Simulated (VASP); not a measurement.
# AcP (Fm-3m) in VASP: further runs

AcP is run at these levels: PBEsol; tasks: single point.

All numbers are computed with VASP 6.6.1; they aren't measurements. Logs are shortened: lines on timing, memory, paths and dates and some standing lists are left out, and cuts for length are marked.

## Step 1: The cell of the first run

It takes space group Fm-3m (No. 225, cubic). Conventional cell: a = 6.688 Å, b = 6.688 Å, c = 6.688 Å, α = 90.00°, β = 90.00°, γ = 90.00°. Ac (site symmetry m-3m) has 6 P at 3.34 Å within 4.4 Å. Within 4.4 Å of P (site symmetry m-3m) lie 6 Ac at 3.34 Å.

## Step 2: Single point, PBEsol

Input file INCAR:

```
ALGO = Normal
EDIFF = 1E-6
ENCUT = 500
GGA = PS
GGA_COMPAT = False
ISIF = 2
ISMEAR = 0
LASPH = True
LCHARG = False
LMAXMIX = 6
LREAL = False
LWAVE = False
NBANDS = 15
NELM = 200
PREC = Accurate
SIGMA = 0.05
```

Input file KPOINTS:

```
k-points
0
Gamma
  6 6 6
```

Input file POSCAR:

```
AcP
1.0
    0.0000000000      3.3441620458      3.3441620458
    3.3441620458      0.0000000000      3.3441620458
    3.3441620458      3.3441620458      0.0000000000
Ac P
1 1
Direct
    0.5000000000      0.5000000000      0.5000000000
    0.0000000000      0.0000000000      0.0000000000
```

Potentials or basis: VASP PAW PBE potentials, release 64 (Ac, P).

The run is started by

```
> cat potpaw_PBE.64/Ac/POTCAR potpaw_PBE.64/P/POTCAR > POTCAR
> mpirun -np 1 vasp_std > vasp.out
```

OUTCAR:

```text
EDIFF = 1E-6
   ENCUT = 500
   GGA = PS
   ISIF = 2
   ISMEAR = 0
   LASPH = True
   LREAL = False
   NELM = 200
   PREC = Accurate

 ion  position               nearest neighbor table
   1  0.500  0.500  0.500-
   2  0.000  0.000  0.000-

  LATTYP: Found a face centered cubic cell.
 ALAT       =     6.6883240916

  Lattice vectors:

 A1 = (   0.0000000000,   3.3441620458,   3.3441620458)
 A2 = (   3.3441620458,   0.0000000000,   3.3441620458)
 A3 = (   3.3441620458,   3.3441620458,   0.0000000000)

Analysis of symmetry for initial positions (statically):
=====================================================================
 Subroutine PRICEL returns:
 Original cell was already a primitive cell.

 Routine SETGRP: Setting up the symmetry group for a
 face centered cubic supercell.

 Subroutine GETGRP returns: Found 48 space group operations
 (whereof 48 operations were pure point group operations)
 out of a pool of 48 trial point group operations.

The static configuration has the point symmetry O_h .

Analysis of symmetry for dynamics (positions and initial velocities):
=====================================================================
 Subroutine PRICEL returns:
 Original cell was already a primitive cell.

 Routine SETGRP: Setting up the symmetry group for a
 face centered cubic supercell.

 Subroutine GETGRP returns: Found 48 space group operations
 (whereof 48 operations were pure point group operations)
 out of a pool of 48 trial point group operations.

The dynamic configuration has the point symmetry O_h .

 Subroutine INISYM returns: Found 48 space group operations
 (whereof 48 operations are pure point group operations),
 and found     1 'primitive' translations

----------------------------------------------------------------------------------------

                                     Primitive cell

  volume of cell :      74.7983

  direct lattice vectors                    reciprocal lattice vectors
     0.000000000  3.344162046  3.344162046    -0.149514286  0.149514286  0.149514286
     3.344162046  0.000000000  3.344162046     0.149514286 -0.149514286  0.149514286
     3.344162046  3.344162046  0.000000000     0.149514286  0.149514286 -0.149514286

  length of vectors
     4.729359320  4.729359320  4.729359320     0.258966340  0.258966340  0.258966340

  position of ions in fractional coordinates (direct lattice)
     0.500000000  0.500000000  0.500000000
[... 77 lines left out ...]
   POTIM  = 0.5000    time-step for ionic-motion
   TEBEG  =    0.0;   TEEND  =   0.0 temperature during run
   PSTRESS=    0.0 pullay stress
   NELECT =      16.0000    total number of electrons
   NUPDOWN=      -1.0000    fix difference up-down
   EMIN   =  10.00;   EMAX   =-10.00  energy-range for DOS
   EFERMI =   0.00;   METHOD = LEGACY
   ISMEAR =     0;   SIGMA  =   0.05  broadening in eV -4-tet -1-fermi 0-gaus
   EFERMI_NEDOS =   21; number of points for ismear=-14 and -15
   IALGO  =     38    algorithm
   IMIX   =      4    mixing-type and parameters
     AMIX     =   0.40;   BMIX     =  1.00
     AMIX_MAG =   1.60;   BMIX_MAG =  1.00
  volume/ion in A,a.u.               =      37.40       252.38
  Fermi-wavevector in a.u.,A,eV,Ry     =   0.979078  1.850190 13.042473  0.958595
  Thomas-Fermi vector in A             =   2.109904
   LORBIT       =      0    0 simple, 1 ext, 2 COOP (PROOUT), +10 PAW based schemes
   GGA     = PS    functional components
   LHFCALC =     F    Hartree Fock is set to
   AEXX    =    0.0000 exact exchange contribution
   IVDW    =     0    specifies the selected vdW correction
   LEPSILON=     F    determine dielectric tensor
   LRPA    =     F    only Hartree local field effects (RPA)
 non-spin polarized calculation
 Gauss-broadening in eV      SIGMA  =   0.05
  energy-cutoff  :      500.00
  volume of cell :       74.80
 maximum number of plane-waves:      1917
 NGX is ok and might be reduce to    36
   NGX = 17   NGY = 17   NGZ = 17

 number of electron      16.0000000 magnetization

 Free energy of the ion-electron system (eV)
  ---------------------------------------------------
  ext. energy  EPLUGINS =         0.00000000
  ---------------------------------------------------
  free energy    TOTEN  =       -12.62604102 eV

  energy without entropy =      -12.62604060  energy(sigma->0) =      -12.62604081

 E-fermi :   3.9878     XC(G=0):  -8.9317

 val. band max:        3.8506208475   @ k =   0.0000   0.0000   0.0000
 cond. band min:       4.1250006600   @ k =   0.5000   0.5000   0.0000
 fundamental gap:      0.2743798125
 Fermi energy:         3.9878105658

 k-point     1 :       0.0000    0.0000    0.0000
  band No.  band energies     occupation
      1     -31.2429      2.00000
      2     -10.7592      2.00000
      3     -10.7592      2.00000
      4     -10.7592      2.00000
      5      -4.9012      2.00000
      6       3.8506      1.99990
      7       3.8506      1.99990
      8       3.8506      1.99990
      9       5.5312      0.00000
     10       5.7097      0.00000
     11       5.7097      0.00000
     12       5.7097      0.00000
     13       6.5393      0.00000
     14       6.5393      0.00000
[... 257 lines left out ...]
      2     -10.9908      2.00000
      3     -10.9094      2.00000
      4     -10.8861      2.00000
      5      -4.3626      2.00000
      6       2.5900      2.00000
      7       2.8661      2.00000
      8       3.0599      2.00000
      9       5.3485      0.00000
     10       7.2914      0.00000
     11       7.5983      0.00000
     12       8.3437      0.00000
     13       9.0034      0.00000
     14       9.0297      0.00000
     15       9.2014      0.00000

------------------------ aborting loop because EDIFF is reached ----------------------------------------

  FORCE on cell =-STRESS in cart. coord.  units (eV):
  Direction    XX          YY          ZZ          XY          YZ          ZX
  --------------------------------------------------------------------------------------
  -------------------------------------------------------------------------------------
  Total       -4.5938126     -4.5938126     -4.5938126      0.0000000      0.0000000     -0.0000000
  in kB      -98.3992806    -98.3992806    -98.3992806      0.0000000      0.0000000     -0.0000000
  external PRESSURE =     -98.3992806 kB  Pullay stress =       0.0000000 kB

 VOLUME and BASIS-vectors are now :
 -----------------------------------------------------------------------------
  energy-cutoff  :      500.00
  volume of cell :       74.80
      direct lattice vectors                 reciprocal lattice vectors
     0.000000000  3.344162046  3.344162046    -0.149514286  0.149514286  0.149514286
     3.344162046  0.000000000  3.344162046     0.149514286 -0.149514286  0.149514286
     3.344162046  3.344162046  0.000000000     0.149514286  0.149514286 -0.149514286

 POSITION                                       TOTAL-FORCE (eV/Angst)
 -----------------------------------------------------------------------------------
      3.34416      3.34416      3.34416        -0.000000     -0.000000     -0.000000
      0.00000      0.00000      0.00000         0.000000      0.000000      0.000000
 -----------------------------------------------------------------------------------
    total drift:                                0.000000      0.000000      0.000000

  FREE ENERGIE OF THE ION-ELECTRON SYSTEM (eV)
  ---------------------------------------------------
  free  energy   TOTEN  =       -12.6260410190 eV

  energy  without entropy=      -12.6260405977  energy(sigma->0) =      -12.62604081
```

stdout:

```text
POSCAR found type information on POSCAR AcP
 POSCAR found :  2 types and       2 ions
 scaLAPACK will be used
 -----------------------------------------------------------------------------
|                                                                             |
|                                                                             |
|     You enforced a specific xc type in the INCAR file but a different       |
|     I HOPE YOU KNOW WHAT YOU ARE DOING!                                     |
|                                                                             |
 -----------------------------------------------------------------------------

 LDA part: xc-table for (Slater+PW92), standard interpolation
 POSCAR, INCAR and KPOINTS ok, starting setup
 FFT: planning ... GRIDC
 FFT: planning ... GRID_SOFT
 FFT: planning ... GRID
 WAVECAR not read
 entering main loop
```

Run time: 16 s. Hardware: 1 thread of Intel Xeon Platinum 8488C (Sapphire Rapids), shared host; peak memory 0.21 GiB.

What came out:

* Free energy: -12.6260 eV
* Pressure: -9.8 GPa
* Band gap on the k mesh: 0.27 eV (least direct gap 0.54 eV)

Levels at points of the mesh, in eV from the valence-band top:
```csv
k point,band 5,band 6,band 7,band 8,band 9,band 10,band 11,band 12
"(0.00, 0.00, 0.00)",-8.75,0.00,0.00,0.00,1.68,1.86,1.86,1.86
"(0.50, 0.00, 0.00)",-7.81,-2.78,-1.29,-1.29,3.10,4.01,4.17,4.17
"(0.50, 0.50, 0.00)",-8.37,-0.98,-0.26,-0.26,0.27,3.44,3.75,4.97
```

Caveat: the cell stands under tension; the PAW data sets were made with another functional, which shifts forces and pressure a little; spin-orbit coupling is left out, which moves the levels of the heavy elements.

## Step 3: Single point, PBEsol (28.92 Å³/atom)

This run uses another cell than the first one, of 28.92 Å³/atom.

Input file INCAR:

```
PREC = Accurate
ENCUT = 500
EDIFF = 1E-6
ISMEAR = 0
SIGMA = 0.05
LREAL = F
LASPH = T
NELM = 200
ALGO = Normal
ISIF = 2
LWAVE = F
LCHARG = F
GGA = PS
NBANDS = 15
GGA_COMPAT = F
LMAXMIX = 6
```

Input file KPOINTS:

```
regular mesh
0
Gamma
  8 8 8
```

Input file POSCAR:

```
AcP
1.0
    0.0000000000      3.0696089353      3.0696089353
    3.0696089353      0.0000000000      3.0696089353
    3.0696089353      3.0696089353      0.0000000000
Ac P
1 1
Direct
    0.5000000000      0.5000000000      0.5000000000
    0.0000000000      0.0000000000      0.0000000000
```

Potentials or basis: VASP PAW PBE potentials, release 64 (Ac, P).

The run is started by

```
> cat potpaw_PBE.64/Ac/POTCAR potpaw_PBE.64/P/POTCAR > POTCAR
> mpirun -np 1 vasp_std > vasp.out
```

It took 16 s on 1 thread of Intel Xeon Platinum 8488C (Sapphire Rapids), shared host; peak memory 0.19 GiB.

The run converged. Its results:

| Property | Result |
| --- | --- |
| Free energy | -13.1453 eV |
| Pressure | 3.1 GPa |
| Band gap on the k mesh | zero (bands 8 and 9 overlap by 0.03 eV) |

Levels at points of the mesh, in eV from the Fermi level:
```tsv
k point	band 4	band 5	band 6	band 7	band 8	band 9	band 10	band 11	band 12	band 13
(0.00, 0.00, 0.00)	-13.54	-9.31	0.01	0.01	0.01	1.94	1.94	1.94	3.12	3.12
(0.50, 0.00, 0.00)	-13.61	-7.37	-3.35	-1.70	-1.70	3.49	5.04	5.04	5.15	5.34
(0.50, 0.50, 0.00)	-13.83	-8.85	-0.46	-0.16	-0.02	-0.02	4.60	5.08	5.78	5.99
```

Caveat: the cell stands under pressure; the PAW data sets were made with another functional, which shifts forces and pressure a little; spin-orbit coupling is left out, which moves the levels of the heavy elements.

The gap in the log of VASP goes by the Fermi energy; the results here count the filled bands.